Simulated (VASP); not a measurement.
Set up this calculation in VASP 6.6.1, as the native input.

```
Task                   : relaxation of cell and atoms
Functional             : PBE
Potentials or basis    : VASP PAW PBE potentials, release 64 (Mg, Ni, Te)
Cutoff                 : 600 eV
k mesh                 : 12 × 12 × 4
Occupations            : gaussian, width 0.1 eV
Spin                   : no spin polarisation
Dipole correction      : no
Further INCAR settings : ALGO = Normal; EDIFF = 1e-07; IBRION = 2; EDIFFG = -0.01; NSW = 100; ISIF = 3
```

The structure of MgNi3Te4 lies in POSCAR:

```
MgNi3Te4
1.0
    4.1015158000      0.0000000000      0.0000000000
   -2.0507579000      3.5520168000      0.0000000000
    0.0000000000      0.0000000000     11.2347574000
Mg Ni Te
1 3 4
Direct
    0.0000000000      0.0000000000      0.0000000000
    0.0000000000      0.0000000000      0.5000000000
    0.0000000000      0.0000000000      0.2618430000
    0.0000000000      0.0000000000      0.7381570000
    0.3333333000      0.6666667000      0.1563150000
    0.3333333000      0.6666667000      0.6113180000
    0.6666667000      0.3333333000      0.3886820000
    0.6666667000      0.3333333000      0.8436850000
```

These files were run (other wordings do the same):

INCAR

```
SYSTEM = MgNi3Te4
PREC     = Accurate       ! precision mode
ENCUT    = 600            ! plane-wave cutoff, eV
EDIFF    = 1E-7           ! SCF threshold, eV
ISMEAR   = 0              ! smearing method
SIGMA    = 0.1            ! smearing width, eV
LREAL    = .False.        ! projectors in reciprocal space
LASPH    = .True.         ! aspherical terms in the spheres
NELM     = 120            ! most SCF steps
ALGO     = Normal         ! electronic algorithm
ISIF     = 3              ! what is computed and relaxed
LWAVE    = .False.        ! write WAVECAR
LCHARG   = .False.        ! write CHGCAR
GGA      = PE             ! functional
IBRION   = 2              ! ionic algorithm
NSW      = 100            ! ionic steps
EDIFFG   = -0.01          ! ionic threshold
GGA_COMPAT= .False.      
NELMIN   = 4
```

KPOINTS

```
Automatic mesh
0
Gamma
  12 12 4
  0 0 0
```

Potentials or basis: VASP PAW PBE potentials, release 64 (Mg, Ni, Te).

Run with:

```bash
$ cat potpaw_PBE.64/Mg/POTCAR potpaw_PBE.64/Ni/POTCAR potpaw_PBE.64/Te/POTCAR > POTCAR
$ mpirun -np 1 vasp_std > vasp.out
```

Results of the run:

The relaxed volume is 20.44 Å³/atom and the relaxed cell is a = 4.101 Å, b = 4.101 Å, c = 11.228 Å, α = 90.00°, β = 90.00°, γ = 120.00°. The space group after relaxing (to 0.1 Å) is P-3m1 (No. 164), the energy gained by relaxing is 0.0 meV/atom and the ionic steps are 5. The pressure after relaxing is 0.0 GPa, the largest force after relaxing is 0.009 eV/Å and the band gap on the k mesh is zero (bands 28 and 29 overlap by 1.23 eV).

Caveat: spin-orbit coupling is left out, which moves the levels of the heavy elements.

Run time: 26 min on 1 thread of Oxide Virtual Turin-like Processor (shared host), peak memory 0.64 GiB.
